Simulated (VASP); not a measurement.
Input of a VASP 6.6.1 run:

INCAR

```
SYSTEM = BaTiO3
ALGO = Normal
EDIFF = 1E-6
ENCUT = 1340
GGA = PS
GGA_COMPAT = .False.
ISIF = 2
ISMEAR = 0
LASPH = .True.
LCHARG = .False.
LREAL = .False.
LWAVE = .False.
NBANDS = 28
NELM = 120
PREC = Accurate
SIGMA = 0.05
```

Contents of KPOINTS:

```
k-points
0
Gamma
  6 6 6
  0 0 0
```

The input POSCAR:

```
BaTiO3
1.0
    4.0060000000      0.0400600000      0.0400600000
    0.0400600000      4.0060000000      0.0400600000
    0.0400600000      0.0400600000      4.0060000000
Ba Ti O
1 1 3
Direct
    0.5000000000      0.5000000000      0.5000000000
    0.0000000000      0.0000000000      0.0000000000
    0.5000000000      0.0000000000      0.0000000000
    0.0000000000      0.5000000000      0.0000000000
    0.0000000000      0.0000000000      0.5000000000
```

Potentials or basis: VASP PAW PBE potentials, release 64 (Ba_sv, Ti_sv, O_h).

Launch:

```sh
$ cat potpaw_PBE.64/Ba_sv/POTCAR potpaw_PBE.64/Ti_sv/POTCAR potpaw_PBE.64/O_h/POTCAR > POTCAR
$ mpirun -np 1 vasp_std > vasp.out
```

Task: Estimate the band gap on the k mesh.

Result: 1.63 eV (least direct gap 1.74 eV).

Task: Predict the pressure.

Result: -2.8 GPa.

Stress tensor (GPa, compression positive):
```
-2.83 -2.45 -2.45
-2.45 -2.83 -2.45
-2.45 -2.45 -2.83
```

Caveat: the PAW data sets were made with another functional, which shifts forces and pressure a little; spin-orbit coupling is left out, which moves the levels of the heavy elements. A k mesh can miss the band edges.

Time and hardware: the PBEsol single point behind this (5 atoms in its input) took 2.2 min of wall time on one MPI rank of Intel Xeon 6975P-C (Granite Rapids). The host was shared with other jobs, which can slow a run.
